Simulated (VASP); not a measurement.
# InF (zincblende type) (F-43m) in VASP: notebook, part 2 of 2

VASP 6.6.1.

### Step 5. Single point, PBEsol (16.19 Å³/atom)

This run uses another cell than the first one, of 16.19 Å³/atom.

The input, INCAR:

```
PREC     = Accurate       # precision mode
ENCUT    = 520            # plane-wave cutoff, eV
EDIFF    = 1E-7           # SCF threshold, eV
ISMEAR   = -1             # smearing method
SIGMA    = 0.08           # smearing width, eV
LREAL    = False          # projectors in reciprocal space
LASPH    = True           # aspherical terms in the spheres
NELM     = 80             # most SCF steps
ALGO     = Normal         # electronic algorithm
ISIF     = 2              # what is computed and relaxed
LWAVE    = False          # write WAVECAR
LCHARG   = True           # write CHGCAR
GGA      = PS             # functional
LELF     = True           # ELF
LVHAR    = True         
NBANDS   = 17             # bands
```

The input, KPOINTS:

```
Automatic mesh
0
Gamma
  14 14 14
```

The input, POSCAR:

```
InF
1.0
    0.0000000000      2.5298082629      2.5298082629
    2.5298082629      0.0000000000      2.5298082629
    2.5298082629      2.5298082629      0.0000000000
In F
1 1
Direct
    0.0000000000      0.0000000000      0.0000000000
    0.2500000000      0.2500000000      0.2500000000
```

Potentials or basis: VASP PAW PBE potentials, release 64 (In_d, F).

Command:

```
> cat potpaw_PBE.64/In_d/POTCAR potpaw_PBE.64/F/POTCAR > POTCAR
> mpirun -np 1 vasp_std > vasp.out
```

OUTCAR:

```text
PREC = Accurate
   ENCUT = 520
   EDIFF = 1E-7
   ISMEAR = -1
   LREAL = False
   LASPH = True
   NELM = 80
   ISIF = 2
   GGA = PS

 ion  position               nearest neighbor table
   1  0.000  0.000  0.000-   2 2.19   2 2.19   2 2.19   2 2.19
   2  0.250  0.250  0.250-   1 2.19   1 2.19   1 2.19   1 2.19

  LATTYP: Found a face centered cubic cell.
 ALAT       =     5.0596165258

  Lattice vectors:

 A1 = (   0.0000000000,   2.5298082629,   2.5298082629)
 A2 = (   2.5298082629,   0.0000000000,   2.5298082629)
 A3 = (   2.5298082629,   2.5298082629,   0.0000000000)
[... 646 lines left out ...]
      4      -7.3620      2.00000
      5      -7.1964      2.00000
      6      -7.1310      2.00000
[... 9 lines left out ...]
     16      22.0623      0.00000
     17      23.1384      0.00000

 [... further k-points ...]
[... 5 lines left out ...]
  --------------------------------------------------------------------------------------
  -------------------------------------------------------------------------------------
  Total        5.7039788      5.7039788      5.7039788      0.0000000      0.0000000      0.0000000
  in kB      282.2251228    282.2251228    282.2251228      0.0000000      0.0000000      0.0000000
  external PRESSURE =     282.2251228 kB  Pullay stress =       0.0000000 kB

 VOLUME and BASIS-vectors are now :
 -----------------------------------------------------------------------------
  energy-cutoff  :      520.00
  volume of cell :       32.38
      direct lattice vectors                 reciprocal lattice vectors
     0.000000000  2.529808263  2.529808263    -0.197643437  0.197643437  0.197643437
     2.529808263  0.000000000  2.529808263     0.197643437 -0.197643437  0.197643437
     2.529808263  2.529808263  0.000000000     0.197643437  0.197643437 -0.197643437

 POSITION                                       TOTAL-FORCE (eV/Angst)
 -----------------------------------------------------------------------------------
      0.00000      0.00000      0.00000         0.000000      0.000000      0.000000
      1.26490      1.26490      1.26490        -0.000000     -0.000000     -0.000000
 -----------------------------------------------------------------------------------
    total drift:                                0.000000      0.000000      0.000000

  FREE ENERGIE OF THE ION-ELECTRON SYSTEM (eV)
  ---------------------------------------------------
  free  energy   TOTEN  =        -6.6837788355 eV

  energy  without entropy=       -6.6752701180  energy(sigma->0) =       -6.67952448
```

Run time: 25 s. Hardware: 1 thread of Intel Xeon 8481C, shared host; peak memory 0.2 GiB.

What came out:

```
Free energy            : -6.6838 eV
Pressure               : 28.2 GPa
Band gap on the k mesh : zero (bands 10 and 11 overlap by 0.18 eV)
```

Caveat: the cell stands under pressure; the PAW data sets were made with another functional, which shifts forces and pressure a little; spin-orbit coupling is left out, which moves the levels of the heavy elements.

### Step 6. Relaxation of cell and atoms, PBEsol

This run uses another cell than the first one, of 13.91 Å³/atom.

The input, INCAR:

```
PREC     = Accurate       # precision mode
ENCUT    = 600            # plane-wave cutoff, eV
EDIFF    = 1E-7           # SCF threshold, eV
ISMEAR   = -1             # smearing method
SIGMA    = 0.08           # smearing width, eV
LREAL    = False          # projectors in reciprocal space
LASPH    = True           # aspherical terms in the spheres
NELM     = 100            # most SCF steps
ALGO     = Normal         # electronic algorithm
ISIF     = 3              # what is computed and relaxed
LWAVE    = False          # write WAVECAR
LCHARG   = False          # write CHGCAR
GGA      = PS             # functional
IBRION   = 2              # ionic algorithm
NSW      = 60             # ionic steps
EDIFFG   = -0.005         # ionic threshold
```

KPOINTS is that of step 5.

The input, POSCAR:

```
InF
1.0
    0.0000000000      2.4049482736      2.4049482736
    2.4049482736      0.0000000000      2.4049482736
    2.4049482736      2.4049482736      0.0000000000
In F
1 1
Direct
    0.0000000000      0.0000000000      0.0000000000
    0.2500000000      0.2500000000      0.2500000000
```

Potentials or basis: VASP PAW PBE potentials, release 64 (In_d, F).

Command:

```
> cat potpaw_PBE.64/In_d/POTCAR potpaw_PBE.64/F/POTCAR > POTCAR
> mpirun -np 1 vasp_std > vasp.out
```

Wall time 4.8 min (1 thread of Intel Xeon 8481C, shared host); peak memory 0.2 GiB.

It converged, with:

```yaml
Free_energy: -7.6752 eV
Relaxed_volume: 23.28 Å³/atom
Relaxed_cell: a = 4.038 Å, b = 4.038 Å, c = 4.038 Å, α = 60.00°, β = 60.00°, γ = 60.00°
Space_group_after_relaxing_to_0.1_Å: F-43m (No. 216)
Energy_gained_by_relaxing: 1057.4 meV/atom
Ionic_steps: 4
Pressure_after_relaxing: 0.0 GPa
Band_gap_on_the_k_mesh: 1.09 eV
```

The path:
```
step  energy change (eV)  largest force (eV/Å)  pressure (GPa)  volume (Å³)
   1              0.0000                0.0000           53.65        27.82
   2             -2.0508                0.0000           -4.35        51.10
   3             -2.1085                0.0000            1.52        45.22
   4             -2.1148                0.0000            0.00        46.56
```

Final structure:
```
In F
1.0
     0.00000    2.85545    2.85545
     2.85545    0.00000    2.85545
     2.85545    2.85545    0.00000
In F
1 1
Direct
  0.00000 0.00000 0.00000
  0.25000 0.25000 0.25000
```

Levels at points of the mesh, in eV from the valence-band top:
```
           k point  band 7  band 8  band 9  band 10  band 11  band 12  band 13  band 14
(0.00, 0.00, 0.00)   -4.59   -4.47   -4.47    -4.47     6.52     6.52     6.52    10.17
(0.50, 0.00, 0.00)   -6.25   -4.65   -4.65    -1.33     1.51     6.28     6.28     9.45
(0.50, 0.50, 0.00)   -6.08   -4.97   -4.97     0.00     1.09     5.60     5.60     6.19
```

Caveat: the volume moved by over 15 % at a fixed basis, so the end points are rough; the PAW data sets were made with another functional, which shifts forces and pressure a little; spin-orbit coupling is left out, which moves the levels of the heavy elements. A k mesh can miss the band edges.

### Step 7. Overview

```csv
task,cell,cutoff (eV),gap on the mesh (eV),pressure (GPa)
single point,"a = 4.130 Å, angles 60.0°, 2 atoms",520,1.41,-0.1
single point,"a = 3.043 Å, angles 60.0°, 2 atoms",520,none,202.1
single point,"a = 3.578 Å, angles 60.0°, 2 atoms",520,none,28.2
relaxation of cell and atoms,"relaxed from a = 3.401 Å, angles 60.0°, 2 atoms",600,1.09,0.0
```

Alike in all rows: level PBEsol; potentials or basis VASP PAW PBE potentials, release 64 (In_d, F); no spin polarisation; k mesh 14 × 14 × 14; smearing fermi-dirac 0.08 eV.

Caveats: the PAW data sets were made with another functional, which shifts forces and pressure a little; spin-orbit coupling is left out, which moves the levels of the heavy elements; the cell stands under pressure (at least some runs); the volume moved by over 15 % at a fixed basis, so the end points are rough (at least some runs).

Total energies depend on the potentials used, so only differences within one code and one set of settings carry meaning.
